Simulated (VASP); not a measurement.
# GeN in VASP: further runs

Runs on GeN. Level: PBE. Tasks: single point.

Everything below comes from runs of VASP 6.6.1. Logs are shortened: lines on timing, memory, paths and dates and some standing lists are left out, and cuts for length are marked.

## Step 1: The cell of the first run

The cell holds a sheet with vacuum, 2 atoms: a = 2.896 Å, b = 2.896 Å, c = 15.000 Å, α = 90.00°, β = 90.00°, γ = 120.00°.

The cell was generated, and may not be a known phase.

## Step 2: Single point, PBE

The input, INCAR:

```
  ALGO = Normal
  DIPOL = 0.5 0.5 0.500
  EDIFF = 1E-6
  ENCUT = 520
  GGA = PE
  GGA_COMPAT = F
  IDIPOL = 3
  ISIF = 2
  ISMEAR = 0
  LASPH = T
  LCHARG = T
  LDIPOL = T
  LELF = T
  LREAL = F
  LVACPOTAV = T
  LVHAR = T
  LWAVE = F
  NBANDS = 16
  NELM = 120
  NELMDL = -8
  PREC = Accurate
  SIGMA = 0.1
```

The input, KPOINTS:

```
k-points
0
Gamma
  6 6 1
```

The input, POSCAR:

```
GeN
1.0
    2.8960137800      0.0000000000      0.0000000000
   -1.4480064100      2.5080216000      0.0000000000
    0.0000000000      0.0000000000     15.0000000000
Ge N
1 1
Direct
    0.0000000000      0.0000000000      0.5189139400
    0.6666666700      0.3333333300      0.4810860600
```

Potentials or basis: VASP PAW PBE potentials, release 64 (Ge_d, N).

Command:

```
$ cat potpaw_PBE.64/Ge_d/POTCAR potpaw_PBE.64/N/POTCAR > POTCAR
$ mpirun -np 1 vasp_std > vasp.out
```

OUTCAR:

```text
EDIFF = 1E-6
   ENCUT = 520
   GGA = PE
   ISIF = 2
   ISMEAR = 0
   LASPH = T
   LREAL = F
   NELM = 120
   NELMDL = -8
   PREC = Accurate

 ion  position               nearest neighbor table
   1  0.000  0.000  0.519-   2 1.77   2 1.77   2 1.77
   2  0.667  0.333  0.481-   1 1.77   1 1.77   1 1.77

  LATTYP: Found a hexagonal cell.
 ALAT       =     2.8960137800
 C/A-ratio  =     5.1795333653

  Lattice vectors:

 A1 = (   2.8960137800,   0.0000000000,   0.0000000000)
 A2 = (  -1.4480064100,   2.5080216000,   0.0000000000)
 A3 = (   0.0000000000,   0.0000000000,  15.0000000000)

Analysis of symmetry for initial positions (statically):
=====================================================================
 Subroutine PRICEL returns:
 Original cell was already a primitive cell.

 Routine SETGRP: Setting up the symmetry group for a
 hexagonal supercell.

 Subroutine GETGRP returns: Found  6 space group operations
 (whereof  6 operations were pure point group operations)
 out of a pool of 24 trial point group operations.

The static configuration has the point symmetry C_3v.

Analysis of symmetry for dynamics (positions and initial velocities):
=====================================================================
 Subroutine PRICEL returns:
 Original cell was already a primitive cell.

 Routine SETGRP: Setting up the symmetry group for a
 hexagonal supercell.

 Subroutine GETGRP returns: Found  6 space group operations
 (whereof  6 operations were pure point group operations)
 out of a pool of 24 trial point group operations.

The dynamic configuration has the point symmetry C_3v.

 Subroutine INISYM returns: Found  6 space group operations
 (whereof  6 operations are pure point group operations),
 and found     1 'primitive' translations

----------------------------------------------------------------------------------------

                                     Primitive cell

  volume of cell :     108.9490

  direct lattice vectors                    reciprocal lattice vectors
     2.896013780  0.000000000  0.000000000     0.345302224  0.199360258  0.000000000
    -1.448006410  2.508021600  0.000000000     0.000000000  0.398720649  0.000000000
     0.000000000  0.000000000 15.000000000     0.000000000  0.000000000  0.066666667

  length of vectors
     2.896013780  2.896013624 15.000000000     0.398720627  0.398720649  0.066666667

  position of ions in fractional coordinates (direct lattice)
     0.000000000  0.000000000  0.518913940
     0.666666670  0.333333330  0.481086060

  ion indices of the primitive-cell ions
   primitive index   ion index
                 1           1
                 2           2

----------------------------------------------------------------------------------------

 KPOINTS: k-points

Automatic generation of k-mesh.
 Grid dimensions read from file:
 generate k-points for:    6    6    1

 Generating k-lattice:

  Cartesian coordinates                     Fractional coordinates (reciprocal lattice)
     0.057550371  0.033226710  0.000000000     0.166666667  0.000000000  0.000000000
     0.000000000  0.066453441  0.000000000     0.000000000  0.166666667  0.000000000
     0.000000000  0.000000000  0.066666667     0.000000000  0.000000000  1.000000000

  Length of vectors
     0.066453438  0.066453441  0.066666667

  Shift w.r.t. Gamma in fractional coordinates (k-lattice)
     0.000000000  0.000000000  0.000000000

 Subroutine IBZKPT returns following result:
 ===========================================

 Found      7 irreducible k-points:

 Following reciprocal coordinates:
            Coordinates               Weight
  0.000000  0.000000  0.000000      1.000000
  0.166667 -0.000000  0.000000      6.000000
  0.333333 -0.000000  0.000000      6.000000
  0.500000 -0.000000  0.000000      3.000000
  0.166667  0.166667  0.000000      6.000000
  0.333333  0.166667  0.000000     12.000000
  0.333333  0.333333  0.000000      2.000000
   k-points           NKPTS =      7   k-points in BZ     NKDIM =      7   number of bands    NBANDS=     16
   number of dos      NEDOS =    301   number of ions     NIONS =      2
   total plane-waves  NPLWV =  64512
   dimension x,y,z NGX =    24 NGY =   24 NGZ =  112
   dimension x,y,z NGXF=    48 NGYF=   48 NGZF=  224
   ions per type =               1   1
   NGX,Y,Z   is equivalent  to a cutoff of  13.78, 13.78, 12.41 a.u.
   NGXF,Y,Z  is equivalent  to a cutoff of  27.55, 27.55, 24.83 a.u.
 SYSTEM =  unknown system
   PREC   = accura    normal or accurate (medium, high low for compatibility)
   ISTART =      0    job   : 0-new  1-cont  2-samecut
   ICHARG =      2    charge: 1-file 2-atom 10-const
   ISPIN  =      1    spin polarized calculation?
   LNONCOLLINEAR =      F non collinear calculations
   LSORBIT =      F    spin-orbit coupling
   LASPH  =      T    aspherical Exc in radial PAW
   ENCUT  =  520.0 eV  38.22 Ry    6.18 a.u.   5.38  5.38 27.89*2*pi/ulx,y,z
   NELM   =    120;   NELMIN=  2; NELMDL= -8     # of ELM steps
   EDIFF  = 0.1E-05   stopping-criterion for ELM
   LREAL  =      F    real-space projection
[... 7 lines left out ...]
   TEBEG  =    0.0;   TEEND  =   0.0 temperature during run
   PSTRESS=    0.0 pullay stress
   NELECT =      19.0000    total number of electrons
   NUPDOWN=      -1.0000    fix difference up-down
   EMIN   =  10.00;   EMAX   =-10.00  energy-range for DOS
   EFERMI =   0.00;   METHOD = LEGACY
   ISMEAR =     0;   SIGMA  =   0.10  broadening in eV -4-tet -1-fermi 0-gaus
   EFERMI_NEDOS =   21; number of points for ismear=-14 and -15
   IALGO  =     38    algorithm
   IMIX   =      4    mixing-type and parameters
     AMIX     =   0.40;   BMIX     =  1.00
     AMIX_MAG =   1.60;   BMIX_MAG =  1.00
  volume/ion in A,a.u.               =      54.47       367.61
  Fermi-wavevector in a.u.,A,eV,Ry     =   0.914643  1.728425 11.382252  0.836572
  Thomas-Fermi vector in A             =   2.039293
   LORBIT       =      0    0 simple, 1 ext, 2 COOP (PROOUT), +10 PAW based schemes
   GGA     = PE    functional components
   LHFCALC =     F    Hartree Fock is set to
   AEXX    =    0.0000 exact exchange contribution
   IVDW    =     0    specifies the selected vdW correction
   LEPSILON=     F    determine dielectric tensor
   LRPA    =     F    only Hartree local field effects (RPA)
 non-spin polarized calculation
 Gauss-broadening in eV      SIGMA  =   0.10
  energy-cutoff  :      520.00
  volume of cell :      108.95
 maximum number of plane-waves:      2971
 NGX is ok and might be reduce to    24
   NGX = 11   NGY = 11   NGZ = 55

 dipolmoment           0.000000      0.000000     -0.000197 electrons x Angstroem

 number of electron      18.9999996 magnetization

 dipolmoment           0.000000      0.000000      0.005451 electrons x Angstroem

 Free energy of the ion-electron system (eV)
  ---------------------------------------------------
  ext. energy  EPLUGINS =         0.00000000
  ---------------------------------------------------
  free energy    TOTEN  =       -10.77863979 eV

  energy without entropy =      -10.74760977  energy(sigma->0) =      -10.76312478

 E-fermi :  -1.8038     XC(G=0):  -3.4524

 val. band max:       -2.1595535249   @ k =   0.5000  -0.0000   0.0000
 cond. band min:      -1.8030398607   @ k =   0.3333   0.1667   0.0000
 fundamental gap:      0.3565136642
 Fermi energy:        -1.8038128175

 k-point     1 :       0.0000    0.0000    0.0000
  band No.  band energies     occupation
      1     -27.6166      2.00000
      2     -27.5985      2.00000
      3     -27.5985      2.00000
      4     -27.3540      2.00000
      5     -27.3540      2.00000
      6     -21.5825      2.00000
[... 8 lines left out ...]
     15       5.2819      0.00000
     16       6.2486      0.00000

 k-point     2 :       0.1667   -0.0000    0.0000
  band No.  band energies     occupation
      1     -27.6828      2.00000
      2     -27.5571      2.00000
      3     -27.5174      2.00000
      4     -27.3743      2.00000
      5     -27.3546      2.00000
      6     -21.0935      2.00000
[... 8 lines left out ...]
     15       4.9229      0.00000
     16       6.0401      0.00000

 k-point     3 :       0.3333   -0.0000    0.0000
  band No.  band energies     occupation
      1     -27.7612      2.00000
      2     -27.4845      2.00000
      3     -27.4455      2.00000
      4     -27.3840      2.00000
      5     -27.3439      2.00000
      6     -19.7539      2.00000
[... 8 lines left out ...]
     15       6.3800      0.00000
     16       7.4336      0.00000

 k-point     4 :       0.5000   -0.0000    0.0000
  band No.  band energies     occupation
      1     -27.7976      2.00000
      2     -27.4593      2.00000
      3     -27.4542      2.00000
      4     -27.3497      2.00000
      5     -27.3266      2.00000
      6     -18.6512      2.00000
[... 8 lines left out ...]
     15       7.8743      0.00000
     16       8.4977      0.00000

 k-point     5 :       0.1667    0.1667    0.0000
  band No.  band energies     occupation
      1     -27.7256      2.00000
      2     -27.5232      2.00000
      3     -27.4412      2.00000
      4     -27.3977      2.00000
      5     -27.3488      2.00000
      6     -20.1648      2.00000
[... 8 lines left out ...]
     15       5.2717      0.00000
     16       6.9619      0.00000

 k-point     6 :       0.3333    0.1667    0.0000
  band No.  band energies     occupation
      1     -27.7626      2.00000
      2     -27.4807      2.00000
      3     -27.4328      2.00000
      4     -27.3770      2.00000
      5     -27.3380      2.00000
      6     -18.7443      2.00000
[... 8 lines left out ...]
     15       7.1729      0.00000
     16       7.9715      0.00000

 k-point     7 :       0.3333    0.3333    0.0000
  band No.  band energies     occupation
      1     -27.7440      2.00000
      2     -27.4857      2.00000
      3     -27.3899      2.00000
      4     -27.3874      2.00000
      5     -27.3731      2.00000
      6     -18.0984      2.00000
[... 8 lines left out ...]
     15       9.0324      0.00000
     16       9.3306      0.00000

------------------------ aborting loop because EDIFF is reached ----------------------------------------

  FORCE on cell =-STRESS in cart. coord.  units (eV):
  Direction    XX          YY          ZZ          XY          YZ          ZX
  --------------------------------------------------------------------------------------
  -------------------------------------------------------------------------------------
  Total        7.9617111      7.9617117      1.6036299      0.0000015      0.0000000     -0.0000000
  in kB      117.0829995    117.0830085     23.5825942      0.0000224      0.0000000     -0.0000000
  external PRESSURE =      85.9162007 kB  Pullay stress =       0.0000000 kB

 VOLUME and BASIS-vectors are now :
 -----------------------------------------------------------------------------
  energy-cutoff  :      520.00
  volume of cell :      108.95
      direct lattice vectors                 reciprocal lattice vectors
     2.896013780  0.000000000  0.000000000     0.345302224  0.199360258  0.000000000
    -1.448006410  2.508021600  0.000000000     0.000000000  0.398720649  0.000000000
     0.000000000  0.000000000 15.000000000     0.000000000  0.000000000  0.066666667

 POSITION                                       TOTAL-FORCE (eV/Angst)
 -----------------------------------------------------------------------------------
      0.00000      0.00000      7.78371         0.000000      0.000000      2.865797
      1.44801      0.83601      7.21629        -0.000000     -0.000000     -2.865797
 -----------------------------------------------------------------------------------
    total drift:                               -0.000010      0.000004      0.001498

  FREE ENERGIE OF THE ION-ELECTRON SYSTEM (eV)
  ---------------------------------------------------
  free  energy   TOTEN  =       -10.7786397891 eV

  energy  without entropy=      -10.7476097724  energy(sigma->0) =      -10.76312478

 vacuum level on the upper side and lower side of the slab         2.824         2.690
```

Wall time 24 s (1 thread of Intel Xeon 8481C, shared host); peak memory 0.23 GiB.

Results:

```yaml
Free_energy: -10.7786 eV
Largest_force: 2.866 eV/Å
Band_gap_on_the_k_mesh: zero (an odd number of electrons rules out a gap without spin polarisation)
```

Forces in eV/Å, atoms in the order of the input:
```
Ge   0.000  0.000  2.866
N    0.000  0.000 -2.866
```

Caveat: the k points lie up to 0.42 Å⁻¹ apart, too coarse for converged energies and pressures of a metal; an odd number of electrons without spin polarisation forces a metal; a magnetic or distorted state may lie lower.

## Step 3: Single point, PBE

This run uses another cell than the first one.

The input, INCAR:

```
SYSTEM = GeN
ALGO     = Normal         ! electronic algorithm
DIPOL    = 0.5 0.5 0.301
EDIFF    = 1E-6           ! SCF threshold, eV
ENCUT    = 520            ! plane-wave cutoff, eV
GGA      = PE             ! functional
GGA_COMPAT= .FALSE.      
IDIPOL   = 3            
ISIF     = 2              ! what is computed and relaxed
ISMEAR   = 0              ! smearing method
LASPH    = .TRUE.         ! aspherical terms in the spheres
LCHARG   = .TRUE.         ! write CHGCAR
LDIPOL   = .TRUE.       
LELF     = .TRUE.         ! ELF
LREAL    = .FALSE.        ! projectors in reciprocal space
LVACPOTAV= .TRUE.       
LVHAR    = .TRUE.       
LWAVE    = .FALSE.        ! write WAVECAR
NBANDS   = 16             ! bands
NELM     = 120            ! most SCF steps
NELMDL   = -8           
PREC     = Accurate       ! precision mode
SIGMA    = 0.1            ! smearing width, eV
```

The input, KPOINTS:

```
k-points
0
G
  24 24 1
  0 0 0
```

The input, POSCAR:

```
GeN
1.0
    3.1192130364     -0.0000002985      0.0000000000
   -1.5596062597      2.7013178786      0.0000000000
    0.0000000000      0.0000000000     24.9348364000
Ge N
1 1
Direct
    0.0000000000      0.0000000000      0.3142254189
    0.6666666667      0.3333333333      0.2873425946
```

Potentials or basis: VASP PAW PBE potentials, release 64 (Ge_d, N).

Command:

```
$ cat potpaw_PBE.64/Ge_d/POTCAR potpaw_PBE.64/N/POTCAR > POTCAR
$ mpirun -np 1 vasp_std > vasp.out
```

Run time: 6.1 min. Hardware: 1 thread of Intel Xeon 8481C, shared host; peak memory 0.43 GiB.

Results (log left out):

- Free energy: -11.4479 eV
- Largest force: 0.042 eV/Å
- Band gap on the k mesh: zero (an odd number of electrons rules out a gap without spin polarisation)

Forces in eV/Å, atoms in the order of the input:
```
Ge   0.000  0.000  0.042
N    0.000  0.000 -0.042
```

Levels at points of the mesh, in eV from the Fermi level:
```csv
k point,band 6,band 7,band 8,band 9,band 10,band 11,band 12,band 13,band 14,band 15
"(0.00, 0.00, 0.00)",-17.39,-6.29,-2.90,-2.90,-0.78,2.34,4.36,4.92,4.98,5.68
"(0.50, 0.00, 0.00)",-15.22,-9.62,-4.42,-3.41,-0.29,2.12,6.04,8.40,8.78,8.85
```

Caveat: an odd number of electrons without spin polarisation forces a metal; a magnetic or distorted state may lie lower.

## Step 4: Single point, PBE

This run uses another cell than the first one.

The input, INCAR:

```
PREC = Accurate
ENCUT = 520
EDIFF = 1E-6
ISMEAR = 0
SIGMA = 0.1
LREAL = F
LASPH = T
NELM = 120
ALGO = Normal
ISIF = 2
LWAVE = F
LCHARG = F
LDIPOL = T
IDIPOL = 3
DIPOL = 0.5 0.5 0.301
GGA = PE
NBANDS = 16
GGA_COMPAT = F
NELMDL = -8
```

The input, KPOINTS:

```
regular mesh
0
Gamma
  24 24 1
```

The input, POSCAR:

```
GeN
1.0
    3.1218097453     -0.0000002987      0.0000000000
   -1.5609046139      2.7035666945      0.0000000000
    0.0000000000      0.0000000000     24.9348364000
Ge N
1 1
Direct
    0.0000000000      0.0000000000      0.3143069188
    0.6666666667      0.3333333333      0.2872610947
```

Command:

```
$ cat potpaw_PBE.64/Ge_d/POTCAR potpaw_PBE.64/N/POTCAR > POTCAR
$ mpirun -np 1 vasp_std > vasp.out
```

Wall time 7.6 min (1 thread of Intel Xeon (Emerald Rapids), shared host); peak memory 0.43 GiB.

It converged, with:

```
Free energy            : -11.4480 eV
Largest force          : 0.006 eV/Å
Band gap on the k mesh : zero (an odd number of electrons rules out a gap without spin polarisation)
```

Forces on the atoms (eV/Å):
```
Ge   0.000  0.000 -0.006
N    0.000  0.000  0.006
```

Levels at points of the mesh, in eV from the Fermi level:
```
           k point  band 8  band 9  band 10  band 11  band 12  band 13
(0.00, 0.00, 0.00)   -2.87   -2.87    -0.77     2.33     4.36     4.92
(0.50, 0.00, 0.00)   -4.38   -3.40    -0.29     2.13     6.03     8.41
```

Caveat: an odd number of electrons without spin polarisation forces a metal; a magnetic or distorted state may lie lower.

## Step 5: Overview

```tsv
cell	k mesh	gap on the mesh (eV)	largest force (eV/Å)
a = 2.896, b = 2.896, c = 15.000 Å, angles 90.0, 90.0, 120.0°, 2 atoms, atomic positions A	6 × 6 × 1	none	2.87
a = 3.119, b = 3.119, c = 24.935 Å, angles 90.0, 90.0, 120.0°, 2 atoms, atomic positions B	24 × 24 × 1	none	0.04
a = 3.122, b = 3.122, c = 24.935 Å, angles 90.0, 90.0, 120.0°, 2 atoms, atomic positions C	24 × 24 × 1	none	0.01
```

Alike in all rows: task single point; level PBE; potentials or basis VASP PAW PBE potentials, release 64 (Ge_d, N); no spin polarisation; cutoff (eV) 520; smearing gaussian 0.1 eV.

Caveats: some runs use coarse meshes; an odd number of electrons without spin polarisation forces a metal; a magnetic or distorted state may lie lower.

Total energies depend on the potentials used, so only differences within one code and one set of settings carry meaning.

The gap in the log of VASP goes by the Fermi energy; the results here count the filled bands.